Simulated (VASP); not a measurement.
A run of VASP 6.6.1 is set up as follows.

File INCAR:

```
ALGO = Normal
DIPOL = 0.5 0.5 0.500
EDIFF = 1E-6
ENCUT = 520
GGA = CA
IDIPOL = 3
ISIF = 2
ISMEAR = -1
LASPH = T
LCHARG = F
LDIPOL = T
LREAL = F
LWAVE = F
NBANDS = 28
NELM = 80
PREC = Accurate
SIGMA = 0.01
```

Contents of KPOINTS:

```
k-points
0
Gamma
  5 5 1
```

The input POSCAR:

```
MgAu
1.0
    3.2590000000      0.0000000000      0.0000000000
    0.0000000000      3.2590000000      0.0000000000
    0.0000000000      0.0000000000     20.1475000000
Mg Au
3 3
Direct
    0.5000000000      0.5000000000      0.3786822186
    0.5000000000      0.5000000000      0.5404392605
    0.5000000000      0.5000000000      0.7021963023
    0.0000000000      0.0000000000      0.2978036977
    0.0000000000      0.0000000000      0.4595607395
    0.0000000000      0.0000000000      0.6213177814
```

Potentials or basis: VASP PAW LDA potentials, release 64 (Mg, Au).

Command:

```bash
$ cat potpaw_LDA.64/Mg/POTCAR potpaw_LDA.64/Au/POTCAR > POTCAR
$ mpirun -np 1 vasp_std > vasp.out
```

(1) Estimate the band gap on the k mesh.

(2) What does it give for the largest force?

Answers

(1) zero (an odd number of electrons rules out a gap without spin polarisation).

(2) 0.768 eV/Å.

Caveat: the k points lie up to 0.39 Å⁻¹ apart, too coarse for converged energies and pressures of a metal; spin-orbit coupling is left out, which moves the levels of the heavy elements.

Time and hardware: the LDA single point behind this (6 atoms in its input) took 80 s on one MPI rank of Intel Xeon 8259CL. The host was shared with other jobs, which can slow a run.
